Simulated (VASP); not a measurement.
The system is BeTe.

```
Be Te
1.0
     0.00000    2.81000    2.81000
     2.81000    0.00000    2.81000
     2.81000    2.81000    0.00000
Be Te
1 1
Cartesian
  0.0000 0.0000 0.0000
  1.4050 1.4050 1.4050
```

| Quantity | Value |
| --- | --- |
| Program | VASP 6.6.1 |
| Task | relaxation of cell and atoms |
| Functional | LDA |
| Potentials or basis | VASP PAW LDA potentials, release 64 (Be, Te) |
| Cutoff | 600 eV |
| k mesh | 8 × 8 × 8 |
| Occupations | gaussian, width 0.02 eV |
| Spin | no spin polarisation |

At the start: pressure -1.9 GPa; volume 22.19 Å³/atom.

Problem. How do energy, volume and symmetry change on relaxing?

Solution. Over 3 steps the energy falls by 4.0 meV/atom and the volume is 21.51 Å³/atom (-3.0 %); space group F-43m (No. 216, to 0.1 Å) before and after.

The path:
| step | energy change (eV) | largest force (eV/Å) | pressure (GPa) | volume (Å³) |
| --- | --- | --- | --- | --- |
| 1 | 0.0000 | 0.0000 | -1.86 | 44.38 |
| 2 | -0.0077 | 0.0000 | 0.42 | 42.75 |
| 3 | -0.0080 | 0.0000 | 0.01 | 43.02 |

Final structure:
```
Be Te
1.0
     0.00000    2.78114    2.78114
     2.78114    0.00000    2.78114
     2.78114    2.78114    0.00000
Be Te
1 1
Direct
  0.00000 0.00000 0.00000
  0.25000 0.25000 0.25000
```

Time and hardware: the LDA cell relaxation behind this (2 atoms in its input) needed 35 s (wall time) on one MPI rank of Intel Xeon 8259CL. Launch command: `mpirun -np 1 vasp_std > vasp.out`. The host was shared, so the time is rough.
